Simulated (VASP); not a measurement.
**ZnS: electric field gradients with PBEsol**

Crystal: ZnS.

```
Zn S
1.0
     0.00000    2.65056    2.70465
     2.65056    0.00000    2.70465
     2.65056    2.65056    0.00000
Zn S
1 1
Cartesian
  0.0000 0.0000 0.0000
  3.9758 3.9758 4.0570
```

This cell differs from its parent crystal: equal xx and yy strain of -2 %.

```
Program                : VASP 6.6.1
Task                   : electric field gradients
Functional             : PBEsol
Potentials or basis    : VASP PAW PBE potentials, release 64 (Zn, S)
Cutoff                 : 400 eV
k mesh                 : 8 × 8 × 8
Occupations            : fermi-dirac, width 0.01 eV
Spin                   : no spin polarisation
Dipole correction      : no
Further INCAR settings : ALGO = Normal; EDIFF = 1e-08; NBANDS = 16
```

- Pressure: 0.8 GPa
- Band gap on the k mesh: 2.11 eV
- Largest electric field gradient by atom: Zn -3.7; S +4.2 V/Å²

Stress tensor (GPa, compression positive):
```
1.11 0.00 0.00
0.00 1.11 0.00
0.00 0.00 0.24
```

Levels at points of the mesh, in eV from the valence-band top:
```
           k point  band 5  band 6  band 7  band 8  band 9  band 10  band 11  band 12  band 13  band 14
(0.00, 0.00, 0.00)   -6.01   -6.01   -0.08    0.00    0.00     2.11     6.25     6.26     6.26    11.55
(0.50, 0.00, 0.00)   -5.97   -5.81   -5.63   -1.02   -0.90     3.23     6.70     6.88     8.81    12.10
(0.50, 0.50, 0.00)   -5.93   -5.80   -4.86   -2.34   -2.34     3.20     4.06    10.92    12.14    12.14
(0.50, 0.00, 0.50)   -5.92   -5.77   -4.74   -2.47   -2.43     3.09     3.86    11.15    11.99    12.16
```

Electric field gradients, principal values (V/Å²):
```
atom   least  middle  greatest (by size)
1 Zn   1.839   1.843              -3.682
 2 S  -2.104  -2.105               4.209
```

Run time: 54 s on 1 thread of Intel Xeon 8259CL, on a shared host, peak memory 0.13 GiB.

Caveat: the cell differs from its parent crystal (equal xx and yy strain of -2 %); without QUAD_EFG the Cq values of the log hold for a quadrupole moment of 1 mb, not for the nuclei; the PAW data sets were made with another functional, which shifts forces and pressure a little.
